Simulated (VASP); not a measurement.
Li2Pt:

```
CELL_PARAMETERS angstrom
4.18600 0.00000 0.00000
-2.09300 3.62518 0.00000
0.00000 0.00000 2.66100
ATOMIC_POSITIONS crystal
Li 0.34848 0.62529 0.55637
Li 0.66667 0.33333 0.50000
Pt 0.00000 0.00000 0.00000
```

| Item | Value |
| --- | --- |
| Program | VASP 6.6.1 |
| Task | relaxation of the atoms |
| Functional | LDA |
| Potentials or basis | VASP PAW LDA potentials, release 64 (Li_sv, Pt) |
| Cutoff | 650 eV |
| k mesh | 5 × 5 × 6 |
| Occupations | fermi-dirac, width 0.05 eV |
| Spin | no spin polarisation |

At the start: pressure -4.0 GPa; volume 13.46 Å³/atom.

**Question.** Where does the relaxation end?

**Answer.** Over 27 steps the energy falls by 29.5 meV/atom at a fixed cell; space group P1 (No. 1, to 0.1 Å) before, P-3m1 (No. 164, to 0.1 Å).

Step by step:
```tsv
step	energy change (eV)	largest force (eV/Å)	pressure (GPa)
1	0.0000	0.7897	-3.99
2	-0.0413	0.5587	-4.29
3	-0.0830	0.1461	-4.64
4	-0.0833	0.1374	-4.65
5	-0.0854	0.0977	-4.68
6	-0.0875	0.0204	-4.71
7	-0.0875	0.0203	-4.71
8	-0.0876	0.0142	-4.71
9	-0.0876	0.0118	-4.71
10	-0.0877	0.0077	-4.71
11	-0.0877	0.0080	-4.71
12	-0.0877	0.0081	-4.70
13	-0.0878	0.0094	-4.70
14	-0.0879	0.0139	-4.68
15	-0.0880	0.0255	-4.64
16	-0.0880	0.0497	-4.55
17	-0.0881	0.0336	-4.61
18	-0.0881	0.0334	-4.61
19	-0.0881	0.0327	-4.60
20	-0.0882	0.0312	-4.59
21	-0.0882	0.0282	-4.57
22	-0.0884	0.0237	-4.54
23	-0.0883	0.0227	-4.45
24	-0.0884	0.0233	-4.51
25	-0.0884	0.0188	-4.52
26	-0.0885	0.0054	-4.53
27	-0.0885	0.0025	-4.53
```

Final structure:
```
CELL_PARAMETERS angstrom
4.18600 0.00000 0.00000
-2.09300 3.62518 0.00000
0.00000 0.00000 2.66100
ATOMIC_POSITIONS crystal
Li 0.33836 0.65294 0.58172
Li 0.67179 0.31961 0.45561
Pt 0.00500 0.98608 0.01904
```

Caveat: the k points lie up to 0.39 Å⁻¹ apart, too coarse for converged energies and pressures of a metal.

The LDA relaxation behind this (3 atoms in its input) needed 4.3 min (wall time) on one MPI rank of AMD EPYC 9R45 (Zen 5). The command was `mpirun -np 1 vasp_std > vasp.out`. The host was shared, so the time is rough.
